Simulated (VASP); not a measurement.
# In8O11: relaxation of cell and atoms with PBE

The system is In8O11.

```xyz
19
Lattice="-2.8278 -4.7418 -0.0511 -2.8272 1.6323 4.9089 -5.6661 3.1153 -4.8667" Properties=species:S:1:pos:R:3 pbc="T T T"
In   -2.8415   -1.5695    0.2952
In   -5.6212    2.9882    0.5042
In   -5.6025    0.2245    1.9356
In   -5.6895    3.1228   -2.7450
In   -8.5040    1.5660   -0.3283
In   -5.5395   -3.1461   -0.4820
In   -5.6857   -0.0491   -2.0993
In   -5.5381   -3.1054    2.8170
O    -3.9755    0.0898    3.6312
O    -6.8355   -1.6371   -1.2064
O    -9.2897   -0.2211   -1.2064
O    -3.7087   -0.1336   -1.1808
O    -6.5349    1.7152   -1.2135
O    -6.4426   -1.3266    3.5711
O    -7.3832   -0.0409   -3.6939
O    -2.0480    0.2257    1.2198
O    -7.7120    0.1387    1.2569
O    -4.8767   -1.7427    1.1631
O    -4.8805    1.3613   -3.6698
```

This cell differs from its parent crystal: atoms taken out.

```json
{"Program": "VASP 6.6.1", "Task": "relaxation of cell and atoms", "Functional": "PBE", "Potentials or basis": "VASP PAW PBE potentials, release 64 (In_d, O)", "Cutoff": "600 eV", "k mesh": "3 × 3 × 2", "Occupations": "gaussian, width 0.1 eV", "Spin": "no spin polarisation", "Dipole correction": "no", "Further INCAR settings": "ALGO = Normal; EDIFF = 1e-07; ISYM = 0; IBRION = 2; EDIFFG = -0.04; NSW = 45; ISIF = 3"}
```

```json
{
 "Relaxed volume": "13.87 Å³/atom",
 "Relaxed cell": "a = 5.526 Å, b = 5.901 Å, c = 8.097 Å, α = 93.31°, β = 88.00°, γ = 90.00°",
 "Space group after relaxing (to 0.1 Å)": "P1 (No. 1)",
 "Energy gained by relaxing": "0.1 meV/atom",
 "Ionic steps": "2",
 "Pressure after relaxing": "-0.2 GPa",
 "Largest force after relaxing": "0.034 eV/Å",
 "Band gap on the k mesh": "0.69 eV (least direct gap 1.21 eV)"
}
```

Forces in eV/Å, atoms in the order of the input:
```
In  -0.002 -0.014 -0.005
In   0.003 -0.020  0.018
In  -0.005  0.017  0.002
In   0.005  0.019  0.016
In   0.004 -0.011  0.007
In   0.014  0.000 -0.009
In  -0.005  0.000 -0.016
In   0.025 -0.001  0.006
O   -0.011  0.007 -0.011
O   -0.003 -0.004  0.000
O   -0.005 -0.007 -0.008
O    0.000 -0.012  0.004
O   -0.016 -0.015 -0.006
O   -0.021 -0.011  0.004
O    0.007  0.001 -0.005
O   -0.003  0.006 -0.004
O    0.010  0.003  0.010
O    0.008  0.033 -0.006
O   -0.004  0.011  0.004
```

Stress tensor (GPa, compression positive):
```
-0.16  0.01 -0.03
 0.01 -0.26  0.05
-0.03  0.05 -0.16
```

Step by step:
```csv
step,energy change (eV),largest force (eV/Å),pressure (GPa),volume (Å³)
1,0.0000,0.0819,0.19,262.82
2,-0.0010,0.0341,-0.19,263.45
```

Final structure:
```
CELL_PARAMETERS angstrom
-2.83274 -4.74441 -0.05333
-2.83148 1.63509 4.91289
-5.67288 3.11277 -4.86700
ATOMIC_POSITIONS crystal
In 0.50001 0.21082 0.14682
In 0.02555 0.71850 0.62056
In 0.46260 0.76951 0.37376
In 0.00453 0.29053 0.85688
In 0.50349 0.78757 0.85652
In 0.98666 0.26324 0.35409
In 0.50683 0.21512 0.64312
In 0.98568 0.71279 0.13004
O 0.34357 0.84910 0.10666
O 0.86126 0.35665 0.59871
O 0.85429 0.64611 0.89056
O 0.34752 0.16069 0.40108
O 0.30465 0.50089 0.75157
O 0.78543 0.98629 0.25289
O 0.65289 0.14910 0.90266
O 0.14738 0.35816 0.10908
O 0.66185 0.85970 0.60177
O 0.70841 0.49972 0.25766
O 0.20992 0.00338 0.75511
```

Levels at points of the mesh, in eV from the valence-band top:
| k point | band 83 | band 84 | band 85 | band 86 | band 87 | band 88 |
| --- | --- | --- | --- | --- | --- | --- |
| (0.00, 0.00, 0.00) | -1.69 | -1.57 | -1.49 | 1.42 | 2.33 | 3.26 |
| (0.00, 0.00, 0.50) | -1.66 | -1.52 | -0.53 | 0.68 | 2.50 | 3.17 |

It took 23 min on 1 thread of Intel(R) Xeon(R) 6975P-C (Granite Rapids), with other jobs on the host, peak memory 0.55 GiB.

Caveat: the cell differs from its parent crystal (atoms taken out); spin-orbit coupling is left out, which moves the levels of the heavy elements. A k mesh can miss the band edges.
